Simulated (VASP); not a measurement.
## B: electric field gradients with PBE

B:

```
B
1.0
     1.87152    0.00000    0.00000
     0.00000    1.87152    0.00000
     0.00000    0.00000    1.91379
B
1
Cartesian
  0.0000 0.0000 0.0000
```

This isn't the form of B at room conditions, which is rhombohedral.

This cell differs from its parent crystal: z stretched by +1.5 % at fixed volume.

```
Program                : VASP 6.6.1
Task                   : electric field gradients
Functional             : PBE
Potentials or basis    : VASP PAW PBE potentials, release 64 (B)
Cutoff                 : 420 eV
k mesh                 : 18 × 18 × 18
Occupations            : fermi-dirac, width 0.05 eV
Spin                   : no spin polarisation
Dipole correction      : no
Further INCAR settings : ALGO = Normal; EDIFF = 1e-08; NBANDS = 8
```

```
Pressure                                : 0.3 GPa
Band gap on the k mesh                  : zero (an odd number of electrons rules out a gap without spin polarisation)
Largest electric field gradient by atom : B +1.5 V/Å²
```

Stress tensor (GPa, compression positive):
```
 1.84  0.00  0.00
 0.00  1.84  0.00
 0.00  0.00 -2.80
```

Levels at points of the mesh, in eV from the Fermi level:
```
           k point  band 1  band 2  band 3  band 4  band 5  band 6
(0.00, 0.00, 0.00)  -15.80   12.71   14.02   14.02   23.46   24.51
(0.50, 0.00, 0.00)   -8.22   -6.02   16.80   17.97   29.69   31.22
(0.50, 0.50, 0.00)   -1.81   -1.81    4.74    8.33   20.13   39.60
(0.00, 0.00, 0.50)   -8.31   -6.66   17.60   17.60   30.31   31.40
(0.50, 0.00, 0.50)   -2.30   -1.80    4.04    8.05   20.85   40.54
(0.50, 0.50, 0.50)    3.21    3.21    3.77   16.36   16.67   16.67
```

Electric field gradients, principal values (V/Å²):
| atom | least | middle | greatest (by size) |
| --- | --- | --- | --- |
| 1 B | -0.736 | -0.736 | 1.473 |

It took 16 s on 1 thread of Intel Xeon 8259CL, with other jobs on the host, peak memory 0.12 GiB.

Caveat: without QUAD_EFG the Cq values of the log hold for a quadrupole moment of 1 mb, not for the nuclei.
